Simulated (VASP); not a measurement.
Wanted: the native input for a VASP 6.6.1 run.

| Item | Value |
| --- | --- |
| Task | single point |
| Functional | PBE |
| Dispersion | D3(BJ) |
| Potentials or basis | VASP PAW PBE potentials, release 64 (O_h, C_h, S) |
| Cutoff | 1000 eV |
| k mesh | 4 × 4 × 1 |
| Occupations | gaussian, width 0.1 eV |
| Spin | no spin polarisation |
| Dipole correction | yes |
| Further INCAR settings | ALGO = Normal; EDIFF = 1e-06; NBANDS = 15; NELMDL = -8 |

The structure of OCS lies in POSCAR:

```
CSO
1.0
    5.4313155572      0.0000000000      0.0000000000
    0.0000000000      5.4313155572      0.0000000000
    0.0000000000      0.0000000000     26.3130800919
O C S
1 1 1
Direct
    0.3932870658      0.2499305636      0.6259748632
    0.4257607932      0.2499602777      0.5816966905
    0.7668303562      0.7499631723      0.5765766890
```

One way to write it, as run:

INCAR

```
PREC = Accurate
ENCUT = 1000
EDIFF = 1E-6
ISMEAR = 0
SIGMA = 0.1
LREAL = F
LASPH = T
NELM = 120
ALGO = Normal
ISIF = 2
LWAVE = F
LCHARG = T
LDIPOL = T
IDIPOL = 3
DIPOL = 0.5 0.5 0.595
GGA = PE
IVDW = 12
LELF = T
LVHAR = T
LVACPOTAV = T
NBANDS = 15
GGA_COMPAT = F
NELMDL = -8
```

KPOINTS

```
regular mesh
0
Gamma
  4 4 1
```

Potentials or basis: VASP PAW PBE potentials, release 64 (O_h, C_h, S).

The run is started by

```bash
$ cat potpaw_PBE.64/O_h/POTCAR potpaw_PBE.64/C_h/POTCAR potpaw_PBE.64/S/POTCAR > POTCAR
$ mpirun -np 1 vasp_std > vasp.out
```

It gave:

| Quantity | Value |
| --- | --- |
| Largest force | 4.168 eV/Å |
| Gap between the frontier levels | zero (bands 8 and 9 overlap by 0.01 eV) |
| Dispersion energy per atom | -0.033 eV |

Run time: 7.7 min on 1 thread of Intel(R) Xeon(R) Platinum 8375C CPU @ 2.90GHz (Ice Lake) (shared host), peak memory 1.7 GiB.
